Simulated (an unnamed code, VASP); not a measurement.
## One calculation of C, two programs

POSCAR

```
C
1.0
   -2.4291088834      2.4291088834      2.4655455167
    2.4291088834     -2.4291088834      2.4655455167
    2.4291088834      2.4291088834     -2.4655455167
C
8
Direct
    0.3254551632      0.0000000000      0.0000000000
    0.6745448368      0.6745448368      0.6745448368
    0.0000000000      0.3254551632      0.0000000000
    0.0000000000      0.0000000000      0.3254551632
    0.0000000000      0.6745448368      0.0000000000
    0.3254551632      0.3254551632      0.3254551632
    0.6745448368      0.0000000000      0.0000000000
    0.0000000000      0.0000000000      0.6745448368
```

INCAR.step1

```
  ALGO = Normal
  EDIFF = 1E-4
  ENCUT = 520
  GGA = PE
  ISMEAR = 0
  LASPH = True
  LCHARG = False
  LREAL = False
  LWAVE = True
  NBANDS = 26
  NELM = 80
  PREC = Accurate
  SIGMA = 0.05
```

File INCAR.step2:

```
  ALGO = Normal
  EDIFF = 1E-6
  ENCUT = 520
  ISIF = 2
  ISMEAR = 0
  ISTART = 1
  LASPH = True
  LCHARG = False
  LMIXTAU = True
  LREAL = False
  LWAVE = False
  METAGGA = R2SCAN
  NBANDS = 26
  NELM = 80
  PREC = Accurate
  SIGMA = 0.05
```

File KPOINTS:

```
k-points
0
Gamma
  8 8 8
```

Input for the unnamed code:

```yaml
crystal:
  lattice:
    - [-2.4291088834, 2.4291088834, 2.4655455167]
    - [2.4291088834, -2.4291088834, 2.4655455167]
    - [2.4291088834, 2.4291088834, -2.4655455167]
  atoms:
    - { symbol: C, position: [0.3254551632, 0.0, 0.0] }
    - { symbol: C, position: [0.6745448368, 0.6745448368, 0.6745448368] }
    - { symbol: C, position: [0.0, 0.3254551632, 0.0] }
    - { symbol: C, position: [0.0, 0.0, 0.3254551632] }
    - { symbol: C, position: [0.0, 0.6745448368, 0.0] }
    - { symbol: C, position: [0.3254551632, 0.3254551632, 0.3254551632] }
    - { symbol: C, position: [0.6745448368, 0.0, 0.0] }
    - { symbol: C, position: [0.0, 0.0, 0.6745448368] }
basis:
  ecutwfc: 500
kpoints:
  mp_grid: { grid: [8, 8, 8] }
hamiltonian:
  xc: r2scan
scf:
  occupations: { method: gaussian, width: 0.05 }
output:
  forces: true
  stress: true
  eigenvalues: true
```

Change from the starting cell: strain +0.000 along x and y, +0.015 along z, atoms carried along.

Alike in both runs: task single point; functional r2SCAN; k mesh 8 × 8 × 8; occupations gaussian, width 0.05 eV; no spin polarisation.

|  | VASP | unnamed code |
| --- | --- | --- |
| version | VASP 6.6.1 | unnamed code |
| potentials or method | VASP PAW PBE potentials, release 64 (C) | scalar-relativistic, plane waves, PAW |
| plane-wave cutoff (eV) | 520 | 500 |
| valence electrons in the cell | 32 | 32 |

The unnamed code gave:

```
gap on the k mesh at the Fermi level (eV)                     : 3.07
least direct gap on the mesh (eV)                             : 3.98
pressure (GPa)                                                : -4.7
traceless stress, the component that is largest in VASP (GPa) : -5.34
rms of the force components (eV/Å)                            : 0.158
```

Q: What did VASP give for the same quantities?

A: gap on the k mesh at the Fermi level (eV): 3.05; least direct gap on the mesh (eV): 3.95; pressure (GPa): -3.9; traceless stress, the component that is largest in VASP (GPa): -5.41; rms of the force components (eV/Å): 0.158.

VASP's potentials were made for PBE, not for r2SCAN. Atom by atom the forces differ by 0.024 eV/Å (rms over components). With one functional, cell and mesh, what is left measures potentials, basis and numerics.

Time and hardware:

- unnamed code: 4.8 s of wall time on 2 threads of an Arm Neoverse V2, started by `dft run input.yaml --threads 2 --pin off --max-ram 5120MiB --backend cpu --events-out ev --progress --plain --runs-dir out`.

Each run was timed once on a shared host, so it is rough. A time includes anything else that the run computed. The unnamed code was a development build.
